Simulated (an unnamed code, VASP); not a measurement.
## Two plane-wave programs on Si

```xyz
6
Lattice="3.4838 -4.1017 0.0000 3.4838 4.1017 0.0000 0.0000 0.0000 4.4068" Properties=species:S:1:pos:R:3 pbc="T T T"
Si    3.4838   -0.8634    1.3526
Si    3.4838   -3.2382    1.3526
Si    3.4838    0.8634    3.0542
Si    3.4838    3.2382    3.0542
Si    5.2257    0.0000    0.0000
Si    1.7419    0.0000    0.0000
```

Alike in both runs: functional PBE; k mesh 4 × 4 × 4; occupations gaussian, width 0.1 eV; no spin polarisation.

The unnamed code relaxed the structure, and its values are those at the end. VASP's run is a single point on that final structure, the one shown.

|  | VASP | unnamed code |
| --- | --- | --- |
| version | VASP 6.6.1 | unnamed code |
| potentials or method | VASP PAW PBE potentials, release 64 (Si) | scalar-relativistic, plane waves, PAW |
| plane-wave cutoff (eV) | 520 | 420 |
| valence electrons in the cell | 24 | 24 |

```csv
,VASP,unnamed code,unnamed code less VASP
gap on the k mesh at the Fermi level (eV),none,none,-
pressure (GPa),0.0,0.0,+0.07
rms of the force components (eV/Å),0.007,0.006,-0.0003
```

A gap of «none» marks a metal or a gap that the smearing closes.

Run times:

- unnamed code: 49 s of wall time on 1 thread of an Intel Xeon at 2.5 GHz (Skylake/Cascade Lake), started by `dft run input.yaml --threads 1 --pin off --max-ram 2560MiB --backend cpu --events-out ev --progress --plain --runs-dir out`.

Each time is that of a single run on a host shared with other jobs, which can slow it. The unnamed code's time covers its whole relaxation, of 8 steps. The unnamed code was a development build.
